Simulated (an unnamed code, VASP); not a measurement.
Two plane-wave programs on Zn4O

```xyz
10
Lattice="0.0000 4.2060 4.2060 4.2060 0.0000 4.2060 4.2060 4.2060 0.0000" Properties=species:S:1:pos:R:3 pbc="T T T"
Zn    7.4708    7.4708    7.4708
Zn    5.1471    5.1471    7.4708
Zn    5.1471    7.4708    5.1471
Zn    7.4708    5.1471    5.1471
Zn    5.3678    5.3678    3.0441
Zn    3.0441    3.0441    3.0441
Zn    5.3678    3.0441    5.3678
Zn    3.0441    5.3678    5.3678
O     4.2060    4.2060    4.2060
O     6.3089    6.3089    6.3089
```

Alike in both runs: functional PBE; k mesh 8 × 8 × 8; occupations gaussian, width 0.1 eV; no spin polarisation.

The unnamed code relaxed the structure, and its values are those at the end. VASP's run is a single point on that final structure, the one shown.

```csv
,VASP,unnamed code
version,VASP 6.6.1,unnamed code
potentials or method,"VASP PAW PBE potentials, release 64 (Zn, O)","scalar-relativistic, plane waves, PAW"
plane-wave cutoff (eV),520,420
valence electrons in the cell,108,108
```

|  | VASP | unnamed code | unnamed code less VASP |
| --- | --- | --- | --- |
| gap on the k mesh at the Fermi level (eV) | none | none | - |
| pressure (GPa) | 0.4 | 0.0 | -0.45 |
| rms of the force components (eV/Å) | 0.022 | 0.000 | -0.0216 |

A gap of «none» marks a metal or a gap that the smearing closes.

Cost of the runs:

- unnamed code: 202 s of wall time on 1 thread of an Intel Xeon at 2.5 GHz (Skylake/Cascade Lake), started by `dft run input.yaml --threads 1 --pin off --max-ram 2560MiB --backend cpu --events-out ev --progress --plain --runs-dir out`.

Each run was timed once on a host shared with other jobs, which can slow it. The unnamed code's time covers its whole relaxation, of 4 steps. The unnamed code was a development build. These times show the scale of the cost.
